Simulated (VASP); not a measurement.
# BP (P1) in VASP: single point with PBE

Aim: the single point of BP with PBE.

Everything below comes from runs of VASP 6.6.1. Logs are shortened: lines on timing, memory, paths and dates and some standing lists are left out, and cuts for length are marked.

## 1. The cell of the first run

The typed cell holds 4 atoms: a = 3.284 Å, b = 3.261 Å, c = 4.669 Å, α = 89.08°, β = 89.45°, γ = 89.24°.

## 2. Single point, PBE

Input file INCAR:

```
SYSTEM = BP
  PREC = Accurate
  ENCUT = 420
  EDIFF = 1E-6
  ISMEAR = 1
  SIGMA = 0.15
  LREAL = .FALSE.
  LASPH = .TRUE.
  NELM = 120
  ALGO = Normal
  ISIF = 2
  LWAVE = .FALSE.
  LCHARG = .FALSE.
  GGA = PE
  NBANDS = 16
  GGA_COMPAT = .FALSE.
```

Input file KPOINTS:

```
Automatic mesh
0
G
  4 4 3
  0 0 0
```

Input file POSCAR:

```
BP
1.0
   -2.3068690000      0.0158280000      2.3375610000
    2.2905310000      0.0263090000      2.3212230000
    0.0104810000      4.6685660000      0.0421370000
P B
2 2
Direct
    0.0031969365      0.4618455900      0.1608885262
    0.5190248763      0.5023342084      0.5572293427
    0.5447276831      0.0124115378      0.7760131302
    0.0530751181     -0.0352552532      0.9605567229
```

Potentials or basis: VASP PAW PBE potentials, release 64 (P, B).

Run with:

```
$ cat potpaw_PBE.64/P/POTCAR potpaw_PBE.64/B/POTCAR > POTCAR
$ mpirun -np 1 vasp_std > vasp.out
```

OUTCAR:

```text
SYSTEM = BP
   PREC = Accurate
   ENCUT = 420
   EDIFF = 1E-6
   ISMEAR = 1
   LREAL = .FALSE.
   LASPH = .TRUE.
   NELM = 120
   ISIF = 2
   GGA = PE

 ion  position               nearest neighbor table
   1  0.003  0.462  0.161-   4 1.88   4 1.89   2 2.43   2 2.53
   2  0.519  0.502  0.557-   3 1.88   3 1.97   1 2.43   1 2.53
   3  0.545  0.012  0.776-   4 1.83   2 1.88   4 1.89   2 1.97
   4  0.053  0.965  0.961-   3 1.83   1 1.88   1 1.89   3 1.89

  LATTYP: Found a triclinic cell.
 ALAT       =     4.5974409775
 B/A-ratio  =     0.7143577945
 C/A-ratio  =     1.2293469911
 COS(alpha) =     0.0003098689
 COS(beta)  =     0.4001074322
 COS(gamma) =     0.7049226105

  Lattice vectors:

 A1 = (  -4.5974000000,  -0.0104810000,   0.0163380000)
 A2 = (  -2.3068690000,   0.0158280000,   2.3375610000)
 A3 = (  -2.2800500000,   4.6422570000,  -2.2790860000)

Analysis of symmetry for initial positions (statically):
=====================================================================
 Subroutine PRICEL returns:
 Original cell was already a primitive cell.

 Routine SETGRP: Setting up the symmetry group for a
 triclinic supercell.

 Subroutine GETGRP returns: Found  1 space group operations
 (whereof  1 operations were pure point group operations)
 out of a pool of  2 trial point group operations.

The static configuration has the point symmetry C_1 .

Analysis of symmetry for dynamics (positions and initial velocities):
=====================================================================
 Subroutine PRICEL returns:
 Original cell was already a primitive cell.

 Routine SETGRP: Setting up the symmetry group for a
 triclinic supercell.

 Subroutine GETGRP returns: Found  1 space group operations
 (whereof  1 operations were pure point group operations)
 out of a pool of  2 trial point group operations.

The dynamic configuration has the point symmetry C_1 .

 Subroutine INISYM returns: Found  1 space group operations
 (whereof  1 operations are pure point group operations),
 and found     1 'primitive' translations

----------------------------------------------------------------------------------------

                                     Primitive cell

  volume of cell :      49.9914

  direct lattice vectors                    reciprocal lattice vectors
    -2.306869000  0.015828000  2.337561000    -0.216750804 -0.001443996  0.213901218
     2.290531000  0.026309000  2.321223000     0.218285402 -0.002434509  0.215435815
     0.010481000  4.668566000  0.042137000    -0.000495257  0.214217150 -0.001939253

  length of vectors
     3.284217797  3.261180866  4.668767918     0.304527055  0.306703495  0.214226500

  position of ions in fractional coordinates (direct lattice)
     0.003196936  0.461845590  0.160888526
     0.519024876  0.502334208  0.557229343
     0.544727683  0.012411538  0.776013130
     0.053075118  0.964744747  0.960556723

  ion indices of the primitive-cell ions
   primitive index   ion index
                 1           1
                 2           2
                 3           3
                 4           4

----------------------------------------------------------------------------------------

 KPOINTS: Automatic mesh

Automatic generation of k-mesh.
 Grid dimensions read from file:
 generate k-points for:    4    4    3

 Generating k-lattice:

  Cartesian coordinates                     Fractional coordinates (reciprocal lattice)
    -0.054187701 -0.000360999  0.053475304     0.250000000  0.000000000  0.000000000
     0.054571350 -0.000608627  0.053858954     0.000000000  0.250000000 -0.000000000
    -0.000165086  0.071405717 -0.000646418     0.000000000  0.000000000  0.333333333

  Length of vectors
     0.076131764  0.076675874  0.071408833

  Shift w.r.t. Gamma in fractional coordinates (k-lattice)
     0.000000000  0.000000000  0.000000000

 Subroutine IBZKPT returns following result:
 ===========================================

 Found     26 irreducible k-points:

 Following reciprocal coordinates:
            Coordinates               Weight
  0.000000  0.000000  0.000000      1.000000
  0.250000  0.000000  0.000000      2.000000
  0.500000  0.000000  0.000000      1.000000
  0.000000  0.250000  0.000000      2.000000
  0.250000  0.250000  0.000000      2.000000
  0.500000  0.250000  0.000000      2.000000
[... 16 lines left out ...]
  0.000000 -0.250000  0.333333      2.000000
  0.250000 -0.250000  0.333333      2.000000
 [... further k-points ...]
   k-points           NKPTS =     26   k-points in BZ     NKDIM =     26   number of bands    NBANDS=     16
   number of dos      NEDOS =    301   number of ions     NIONS =      4
   total plane-waves  NPLWV =  18432
   dimension x,y,z NGX =    24 NGY =   24 NGZ =   32
   dimension x,y,z NGXF=    48 NGYF=   48 NGZF=   64
   ions per type =               2   2
   NGX,Y,Z   is equivalent  to a cutoff of  12.15, 12.23, 11.39 a.u.
   NGXF,Y,Z  is equivalent  to a cutoff of  24.30, 24.47, 22.79 a.u.
 SYSTEM =  BP
   PREC   = accura    normal or accurate (medium, high low for compatibility)
   ISTART =      0    job   : 0-new  1-cont  2-samecut
   ICHARG =      2    charge: 1-file 2-atom 10-const
   ISPIN  =      1    spin polarized calculation?
   LNONCOLLINEAR =      F non collinear calculations
   LSORBIT =      F    spin-orbit coupling
   LASPH  =      T    aspherical Exc in radial PAW
   ENCUT  =  420.0 eV  30.87 Ry    5.56 a.u.   5.49  5.45  7.80*2*pi/ulx,y,z
   NELM   =    120;   NELMIN=  2; NELMDL= -5     # of ELM steps
   EDIFF  = 0.1E-05   stopping-criterion for ELM
   LREAL  =      F    real-space projection
   EDIFFG = 0.1E-04   stopping-criterion for IOM
   NSW    =      0    number of steps for IOM
   IBRION =     -1    ionic relax: 0-MD 1-quasi-New 2-CG
   NFREE  =      0    steps in history (QN), initial steepest desc. (CG)
   ISIF   =      2    stress and relaxation
   ISYM   =      2    0-nonsym 1-usesym 2-fastsym
   POTIM  = 0.5000    time-step for ionic-motion
   TEBEG  =    0.0;   TEEND  =   0.0 temperature during run
   PSTRESS=    0.0 pullay stress
   NELECT =      16.0000    total number of electrons
   NUPDOWN=      -1.0000    fix difference up-down
   EMIN   =  10.00;   EMAX   =-10.00  energy-range for DOS
   EFERMI =   0.00;   METHOD = LEGACY
   ISMEAR =     1;   SIGMA  =   0.15  broadening in eV -4-tet -1-fermi 0-gaus
   EFERMI_NEDOS =   21; number of points for ismear=-14 and -15
   IALGO  =     38    algorithm
   IMIX   =      4    mixing-type and parameters
     AMIX     =   0.40;   BMIX     =  1.00
     AMIX_MAG =   1.60;   BMIX_MAG =  1.00
  volume/ion in A,a.u.               =      12.50        84.34
  Fermi-wavevector in a.u.,A,eV,Ry     =   1.119824  2.116160 17.061783  1.254006
  Thomas-Fermi vector in A             =   2.256466
   LORBIT       =      0    0 simple, 1 ext, 2 COOP (PROOUT), +10 PAW based schemes
   GGA     = PE    functional components
   LHFCALC =     F    Hartree Fock is set to
   AEXX    =    0.0000 exact exchange contribution
   IVDW    =     0    specifies the selected vdW correction
   LEPSILON=     F    determine dielectric tensor
   LRPA    =     F    only Hartree local field effects (RPA)
 non-spin polarized calculation
 Methfessel and Paxton  Order N= 1 SIGMA  =   0.15
  energy-cutoff  :      420.00
  volume of cell :       49.99
 maximum number of plane-waves:       997
 NGX is ok and might be reduce to    24
   NGX = 11   NGY = 11   NGZ = 15

 number of electron      16.0000000 magnetization

 Free energy of the ion-electron system (eV)
  ---------------------------------------------------
  ext. energy  EPLUGINS =         0.00000000
  ---------------------------------------------------
  free energy    TOTEN  =       -23.62395166 eV

  energy without entropy =      -23.62178677  energy(sigma->0) =      -23.62323003

 E-fermi :   7.1556     XC(G=0): -10.6649

 val. band max:        7.1352023659   @ k =   0.2500   0.5000   0.3333
 cond. band min:       7.1735886386   @ k =  -0.2500   0.5000   0.3333
 fundamental gap:      0.0383862727
 Fermi energy:         7.1555561594

 k-point     1 :       0.0000    0.0000    0.0000
  band No.  band energies     occupation
      1      -8.3729      2.00000
      2      -3.8038      2.00000
      3      -1.5683      2.00000
      4       2.1864      2.00000
      5       3.0041      2.00000
      6       5.4068      2.00000
[... 8 lines left out ...]
     15      16.3671      0.00000
     16      17.4323      0.00000

 k-point     2 :       0.2500    0.0000    0.0000
  band No.  band energies     occupation
      1      -7.6893      2.00000
      2      -4.0500      2.00000
      3      -0.8536      2.00000
      4       1.0949      2.00000
      5       2.7031      2.00000
      6       4.5278      2.00000
[... 8 lines left out ...]
     15      15.7202      0.00000
     16      16.8778      0.00000

 k-point     3 :       0.5000    0.0000    0.0000
  band No.  band energies     occupation
      1      -5.9562      2.00000
      2      -5.7021      2.00000
      3       1.0299      2.00000
      4       1.2334      2.00000
      5       1.6320      2.00000
      6       1.8360      2.00000
[... 8 lines left out ...]
     15      16.1448      0.00000
     16      16.4341      0.00000

 k-point     4 :       0.0000    0.2500    0.0000
  band No.  band energies     occupation
      1      -7.7146      2.00000
      2      -3.1324      2.00000
      3      -1.9352      2.00000
      4       0.1340      2.00000
      5       2.7954      2.00000
      6       3.6750      2.00000
[... 8 lines left out ...]
     15      15.2156      0.00000
     16      16.4721      0.00000
[... 324 lines left out ...]
 k-point    22 :      -0.2500    0.5000    0.3333
  band No.  band energies     occupation
      1      -5.2596      2.00000
      2      -3.5578      2.00000
      3      -2.9075      2.00000
      4      -0.6658      2.00000
      5       2.0171      2.00000
      6       3.3623      2.00000
[... 8 lines left out ...]
     15      15.5115      0.00000
     16      15.9855      0.00000

 k-point    23 :       0.0000   -0.2500    0.3333
  band No.  band energies     occupation
      1      -7.0762      2.00000
      2      -5.2557      2.00000
      3      -0.8680      2.00000
      4       1.3276      2.00000
      5       2.4333      2.00000
      6       4.1486      2.00000
[... 8 lines left out ...]
     15      14.7412      0.00000
     16      15.3933      0.00000

 k-point    24 :       0.2500   -0.2500    0.3333
  band No.  band energies     occupation
      1      -6.4462      2.00000
      2      -4.7494      2.00000
      3      -0.6192      2.00000
      4       0.6834      2.00000
      5       1.6745      2.00000
      6       2.5048      2.00000
[... 8 lines left out ...]
     15      14.5151      0.00000
     16      16.3486      0.00000

 [... further k-points ...]
[... 5 lines left out ...]
  --------------------------------------------------------------------------------------
  -------------------------------------------------------------------------------------
  Total       -0.9147097     -1.2604038     -1.7470905     -0.9479255     -1.2535450      1.3872386
  in kB      -29.3155910    -40.3947629    -55.9926161    -30.3801264    -40.1749459     44.4597000
  external PRESSURE =     -41.9009900 kB  Pullay stress =       0.0000000 kB

 VOLUME and BASIS-vectors are now :
 -----------------------------------------------------------------------------
  energy-cutoff  :      420.00
  volume of cell :       49.99
      direct lattice vectors                 reciprocal lattice vectors
    -2.306869000  0.015828000  2.337561000    -0.216750804 -0.001443996  0.213901218
     2.290531000  0.026309000  2.321223000     0.218285402 -0.002434509  0.215435815
     0.010481000  4.668566000  0.042137000    -0.000495257  0.214217150 -0.001939253

 POSITION                                       TOTAL-FORCE (eV/Angst)
 -----------------------------------------------------------------------------------
      1.05218      0.76332      1.08630        -0.167641      3.800123      0.425081
     -0.04087      2.62289      2.40276         0.366458     -3.060717      0.404883
     -1.22005      3.63182      1.33484        -0.723525     -0.127457     -0.746703
      2.09741      4.51064      2.40393         0.524709     -0.611949     -0.083260
 -----------------------------------------------------------------------------------
    total drift:                                0.000057      0.000010      0.000074

  FREE ENERGIE OF THE ION-ELECTRON SYSTEM (eV)
  ---------------------------------------------------
  free  energy   TOTEN  =       -23.6239516619 eV

  energy  without entropy=      -23.6217867725  energy(sigma->0) =      -23.62323003
```

It took 7 s on 1 thread of Intel Xeon 8481C, shared host; peak memory 0.15 GiB.

Results:

```
Free energy            : -23.6240 eV
Pressure               : -4.2 GPa
Largest force          : 3.827 eV/Å
Band gap on the k mesh : zero (bands 8 and 9 overlap by 2.34 eV)
```

Forces on the atoms (eV/Å):
```
P   -0.168  3.800  0.425
P    0.366 -3.061  0.405
B   -0.724 -0.127 -0.747
B    0.525 -0.612 -0.083
```

Stress tensor (GPa, compression positive):
```
-2.93 -3.04  4.45
-3.04 -4.04 -4.02
 4.45 -4.02 -5.60
```

Caveat: the k points lie up to 0.48 Å⁻¹ apart, too coarse for converged energies and pressures of a metal; forces of over 1 eV/Å act on the atoms, so gaps and moduli don't describe the material at rest.

The gap in the log of VASP goes by the Fermi energy; the results here count the filled bands.